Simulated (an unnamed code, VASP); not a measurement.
## Zn: VASP beside the unnamed code

```
Zn
1.0
     0.00000    1.81379    1.81379
     1.81379    0.00000    1.81379
     1.81379    1.81379    0.00000
Zn
1
Direct
  0.00000 0.00000 0.00000
```

Alike in both runs: task single point; functional LDA; k mesh 16 × 16 × 16; occupations fermi-dirac, width 0.1 eV; no spin polarisation.

|  | VASP | unnamed code |
| --- | --- | --- |
| version | VASP 6.6.1 | unnamed code |
| potentials or method | VASP PAW LDA potentials, release 64 (Zn), cutoff 520 eV | plane waves (420 eV) with PAW, scalar-relativistic |
| valence electrons in the cell | 12 | 12 |

|  | VASP | unnamed code | unnamed code less VASP |
| --- | --- | --- | --- |
| pressure (GPa) | 18.2 | 17.2 | -1.04 |

LDA's correlation is that of Perdew and Zunger in VASP and of Perdew and Wang (1992) in the unnamed code.
